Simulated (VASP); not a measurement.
# SnTe (zincblende type) (F-43m) in VASP: relaxation of cell and atoms with PBE

Aim: the relaxation of cell and atoms of SnTe (zincblende type) with PBE.

All numbers are computed with VASP 6.6.1; they aren't measurements. Logs are shortened: lines on timing, memory, paths and dates and some standing lists are left out, and cuts for length are marked.

**1. The cell of the first run**

It takes space group F-43m (No. 216, cubic). Conventional cell: a = 6.388 Å, b = 6.388 Å, c = 6.388 Å, α = 90.00°, β = 90.00°, γ = 90.00°. Sn (site symmetry -43m) has 4 Te at 2.77 Å within 3.6 Å. Te (site symmetry -43m) has 4 Sn at 2.77 Å within 3.6 Å.

**2. Relaxation of cell and atoms, PBE, target pressure 17 GPa, at which the enthalpy is minimised**

The input, INCAR:

```
SYSTEM = SnTe
  PREC = Accurate
  ENCUT = 600
  EDIFF = 1E-6
  ISMEAR = -1
  SIGMA = 0.1
  LREAL = .FALSE.
  LASPH = .TRUE.
  NELM = 60
  ALGO = Normal
  ISIF = 3
  LWAVE = .FALSE.
  LCHARG = .FALSE.
  GGA = PE
  IBRION = 2
  NSW = 32
  EDIFFG = -0.005
  PSTRESS = 170.0
```

The input, KPOINTS:

```
regular mesh
0
G
  12 12 12
  0 0 0
```

The input, POSCAR:

```
SnTe
1.0
    0.0000000000      3.1939183442      3.1939183442
    3.1939183442      0.0000000000      3.1939183442
    3.1939183442      3.1939183442      0.0000000000
Sn Te
1 1
Direct
    0.0000000000      0.0000000000      0.0000000000
    0.2500000000      0.2500000000      0.2500000000
```

Potentials or basis: VASP PAW PBE potentials, release 64 (Sn_d, Te).

Run with:

```sh
> cat potpaw_PBE.64/Sn_d/POTCAR potpaw_PBE.64/Te/POTCAR > POTCAR
> mpirun -np 1 vasp_std > vasp.out
```

OUTCAR:

```text
SYSTEM = SnTe
   PREC = Accurate
   ENCUT = 600
   EDIFF = 1E-6
   ISMEAR = -1
   LREAL = .FALSE.
   LASPH = .TRUE.
   NELM = 60
   ISIF = 3
   GGA = PE
   IBRION = 2
   NSW = 32
   EDIFFG = -0.005
   PSTRESS = 170.0

 ion  position               nearest neighbor table
   1  0.000  0.000  0.000-   2 2.77   2 2.77   2 2.77   2 2.77
   2  0.250  0.250  0.250-   1 2.77   1 2.77   1 2.77   1 2.77

  LATTYP: Found a face centered cubic cell.
 ALAT       =     6.3878366884

  Lattice vectors:

 A1 = (   0.0000000000,   3.1939183442,   3.1939183442)
 A2 = (   3.1939183442,   0.0000000000,   3.1939183442)
 A3 = (   3.1939183442,   3.1939183442,   0.0000000000)

Analysis of symmetry for initial positions (statically):
=====================================================================
 Subroutine PRICEL returns:
 Original cell was already a primitive cell.

 Routine SETGRP: Setting up the symmetry group for a
 face centered cubic supercell.

 Subroutine GETGRP returns: Found 24 space group operations
 (whereof 24 operations were pure point group operations)
 out of a pool of 48 trial point group operations.

The static configuration has the point symmetry T_d .

Analysis of symmetry for dynamics (positions and initial velocities):
=====================================================================
 Subroutine PRICEL returns:
 Original cell was already a primitive cell.

 Routine SETGRP: Setting up the symmetry group for a
 face centered cubic supercell.

 Subroutine GETGRP returns: Found 24 space group operations
 (whereof 24 operations were pure point group operations)
 out of a pool of 48 trial point group operations.

The dynamic configuration has the point symmetry T_d .

 Subroutine INISYM returns: Found 24 space group operations
 (whereof 24 operations are pure point group operations),
 and found     1 'primitive' translations

----------------------------------------------------------------------------------------

                                     Primitive cell

  volume of cell :      65.1631

  direct lattice vectors                    reciprocal lattice vectors
     0.000000000  3.193918344  3.193918344    -0.156547521  0.156547521  0.156547521
     3.193918344  0.000000000  3.193918344     0.156547521 -0.156547521  0.156547521
[... 89 lines left out ...]
   IBRION =      2    ionic relax: 0-MD 1-quasi-New 2-CG
   NFREE  =      1    steps in history (QN), initial steepest desc. (CG)
   ISIF   =      3    stress and relaxation
   ISYM   =      2    0-nonsym 1-usesym 2-fastsym
   POTIM  = 0.5000    time-step for ionic-motion
   TEBEG  =    0.0;   TEEND  =   0.0 temperature during run
   PSTRESS=  170.0 pullay stress
   NELECT =      20.0000    total number of electrons
   NUPDOWN=      -1.0000    fix difference up-down
   EMIN   =  10.00;   EMAX   =-10.00  energy-range for DOS
   EFERMI =   0.00;   METHOD = LEGACY
   ISMEAR =    -1;   SIGMA  =   0.10  broadening in eV -4-tet -1-fermi 0-gaus
   EFERMI_NEDOS =   21; number of points for ismear=-14 and -15
   IALGO  =     38    algorithm
   IMIX   =      4    mixing-type and parameters
     AMIX     =   0.40;   BMIX     =  1.00
     AMIX_MAG =   1.60;   BMIX_MAG =  1.00
  volume/ion in A,a.u.               =      32.58       219.87
  Fermi-wavevector in a.u.,A,eV,Ry     =   1.104293  2.086811 16.591805  1.219463
  Thomas-Fermi vector in A             =   2.240764
   LORBIT       =      0    0 simple, 1 ext, 2 COOP (PROOUT), +10 PAW based schemes
   GGA     = PE    functional components
   LHFCALC =     F    Hartree Fock is set to
   AEXX    =    0.0000 exact exchange contribution
   IVDW    =     0    specifies the selected vdW correction
   LEPSILON=     F    determine dielectric tensor
   LRPA    =     F    only Hartree local field effects (RPA)
 conjugate gradient relaxation of ions
 non-spin polarized calculation
  energy-cutoff  :      600.00
  volume of cell :       65.16
 maximum number of plane-waves:      2200
   NGX = 17   NGY = 17   NGZ = 17

 number of electron      20.0000003 magnetization

 Free energy of the ion-electron system (eV)
  ---------------------------------------------------
  ext. energy  EPLUGINS =         0.00000000
  ---------------------------------------------------
  free energy    TOTEN  =        -5.93265569 eV

  energy without entropy =       -5.90378674  energy(sigma->0) =       -5.91822122

 E-fermi :   6.9043     XC(G=0):  -9.0892

 val. band max:        6.8980966542   @ k =   0.4167   0.3333   0.0833
 cond. band min:       6.9073688083   @ k =  -0.4167   0.3333   0.1667
 fundamental gap:      0.0092721541
 Fermi energy:         6.9043460760

 k-point     1 :       0.0000    0.0000    0.0000
  band No.  band energies     occupation
      1     -15.2188      2.00000
      2     -15.2188      2.00000
      3     -15.2188      2.00000
      4     -15.1670      2.00000
      5     -15.1670      2.00000
      6      -7.0332      2.00000
      7       3.0416      2.00000
      8       4.0552      2.00000
      9       4.0552      2.00000
     10       4.0552      2.00000
     11       7.5355      0.00362
     12       7.5355      0.00362
     13       7.5355      0.00362
     14      10.8827      0.00000
[... 377 lines left out ...]
      1     -15.2323      2.00000
      2     -15.2093      2.00000
      3     -15.2089      2.00000
      4     -15.1675      2.00000
      5     -15.1665      2.00000
      6      -5.7616      2.00000
      7      -1.5774      2.00000
      8       1.9920      2.00000
      9       2.9601      2.00000
     10       5.8751      1.99993
     11       8.4313      0.00000
     12       9.1478      0.00000
     13      10.8771      0.00000
     14      12.5015      0.00000

 [... further k-points ...]
[... 5 lines left out ...]
  --------------------------------------------------------------------------------------
  -------------------------------------------------------------------------------------
  Total        6.9229191      6.9229191      6.9229191      0.0000000     -0.0000000      0.0000000
  in kB      170.2152314    170.2152314    170.2152314      0.0000000     -0.0000000      0.0000000
  external PRESSURE =       0.2152314 kB  Pullay stress =     170.0000000 kB

 VOLUME and BASIS-vectors are now :
 -----------------------------------------------------------------------------
  energy-cutoff  :      600.00
  volume of cell :       65.16
      direct lattice vectors                 reciprocal lattice vectors
     0.000000000  3.193918344  3.193918344    -0.156547521  0.156547521  0.156547521
     3.193918344  0.000000000  3.193918344     0.156547521 -0.156547521  0.156547521
     3.193918344  3.193918344  0.000000000     0.156547521  0.156547521 -0.156547521

 POSITION                                       TOTAL-FORCE (eV/Angst)
 -----------------------------------------------------------------------------------
      0.00000      0.00000      0.00000        -0.000000     -0.000000     -0.000000
      1.59696      1.59696      1.59696         0.000000      0.000000      0.000000
 -----------------------------------------------------------------------------------
    total drift:                               -0.000000     -0.000000     -0.000000

  FREE ENERGIE OF THE ION-ELECTRON SYSTEM (eV)
  ---------------------------------------------------
  free  energy   TOTEN  =        -5.9326556918 eV

  energy  without entropy=       -5.9037867391  energy(sigma->0) =       -5.91822122

  enthalpy is  TOTEN    =         0.9815096516 eV   P V=        6.9141653434

 reached required accuracy - stopping structural energy minimisation
```

It took 36 s on 1 thread of AMD EPYC 9R45 (Zen 5), shared host; peak memory 0.23 GiB.

Results:

| Item | Value |
| --- | --- |
| Free energy | -5.9327 eV |
| Pressure after relaxing | 17.0 GPa |
| Band gap on the k mesh | zero (bands 10 and 11 overlap by 1.42 eV) |

Final structure:
```cif
data_structure
_symmetry_space_group_name_H-M 'P 1'
_symmetry_Int_Tables_number 1
_cell_length_a 4.5169
_cell_length_b 4.5169
_cell_length_c 4.5169
_cell_angle_alpha 60.000
_cell_angle_beta 60.000
_cell_angle_gamma 60.000
_cell_volume 65.16
loop_
_atom_site_label
_atom_site_type_symbol
_atom_site_fract_x
_atom_site_fract_y
_atom_site_fract_z
_atom_site_occupancy
Sn1 Sn 0.00000 0.00000 0.00000 1
Te1 Te 0.25000 0.25000 0.25000 1
```

Caveat: the relaxation stopped at its first step, so nothing moved; the cell is relaxed towards a set pressure, so the run minimises the enthalpy, not the energy; spin-orbit coupling is left out, which moves the levels of the heavy elements.
